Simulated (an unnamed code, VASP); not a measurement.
One calculation of Al24H2O37, two programs

```
Al O H
1.0
     9.51800    0.00000    0.00000
    -4.75900    8.24283    0.00000
     0.00000    0.00000   21.50635
Al O H
24 37 2
Direct
  0.00000 0.00000 0.21692
  0.33499 0.16657 0.30344
  0.99832 0.99900 0.35834
  0.33333 0.16667 0.11625
  0.16667 0.33333 0.19418
  0.16730 0.33511 0.31608
  0.00000 0.50000 0.21692
  0.33466 0.66549 0.30520
  0.99971 0.50023 0.36059
  0.33333 0.66667 0.11625
  0.16667 0.83333 0.19418
  0.16648 0.83319 0.31758
  0.50000 0.00000 0.21692
  0.83270 0.16715 0.30558
  0.50055 0.00027 0.36196
  0.83333 0.16667 0.11625
  0.66667 0.33333 0.19418
  0.66480 0.33459 0.31720
  0.50000 0.50000 0.21692
  0.83024 0.66541 0.30481
  0.50777 0.50863 0.38094
  0.83333 0.66667 0.11625
  0.66667 0.83333 0.19418
  0.66538 0.83149 0.31681
  0.15312 0.00000 0.15521
  0.00000 0.15312 0.15521
  0.34688 0.34688 0.15521
  0.49391 0.17517 0.35871
  0.32811 0.32278 0.35811
  0.18090 0.00712 0.35825
  0.01039 0.33511 0.25857
  0.16536 0.17637 0.25839
  0.32112 0.48711 0.25748
  0.15312 0.50000 0.15521
  0.00000 0.65312 0.15521
  0.34688 0.84688 0.15521
  0.49530 0.67411 0.35807
  0.32491 0.81964 0.35890
  0.18060 0.50423 0.35974
  0.01097 0.83564 0.25869
  0.16462 0.67545 0.25877
  0.32309 0.98781 0.25795
  0.65312 0.00000 0.15521
  0.50000 0.15312 0.15521
  0.84688 0.34688 0.15521
  0.99760 0.17723 0.35897
  0.82344 0.32004 0.35875
  0.68066 0.00449 0.35890
  0.51109 0.33298 0.25705
  0.66476 0.17575 0.25844
  0.82362 0.48892 0.25822
  0.65312 0.50000 0.15521
  0.50000 0.65312 0.15521
  0.84688 0.84688 0.15521
  0.99424 0.67558 0.35878
  0.82280 0.81826 0.35906
  0.67782 0.50551 0.35785
  0.51123 0.83513 0.25820
  0.66661 0.67917 0.25664
  0.82577 0.99034 0.25905
  0.41412 0.42028 0.45834
  0.32968 0.32801 0.41827
  0.35604 0.47080 0.47573
```

Alike in both runs: task single point; functional PBE; dispersion D3(BJ); k mesh 1 × 1 × 1; occupations gaussian, width 0.03 eV; collinear spin.

|  | VASP | unnamed code |
| --- | --- | --- |
| version | VASP 6.6.1 | unnamed code |
| potentials or method | VASP PAW PBE potentials, release 64 (Al, O, H) | scalar-relativistic, plane waves, PAW |
| plane-wave cutoff (eV) | 520 | 420 |
| valence electrons in the cell | 296 | 296 |

|  | VASP | unnamed code | unnamed code less VASP |
| --- | --- | --- | --- |
| rms of the force components (eV/Å) | 1.174 | 1.178 | +0.0042 |
| net moment per atom (μB) | 0.00 | 0.00 | 0.000 |

The unnamed code's warnings: seeded moment not kept.

Cost of the runs:

|  | VASP | unnamed code |
| --- | --- | --- |
| wall time | not given | 2.7 s |
| run on | 1 core | 4 threads |
| processor | Intel Xeon 8259CL | AMD EPYC 7R13 (Zen 3) |
| GPUs | none | 1 NVIDIA H100 GPU |
| launch command | `mpirun -np 1 vasp_gam > vasp.out` | not recorded |

Each time is that of a single run on a host shared with other jobs, which can slow it. A run may also have computed things that aren't shown. The unnamed code was a development build.
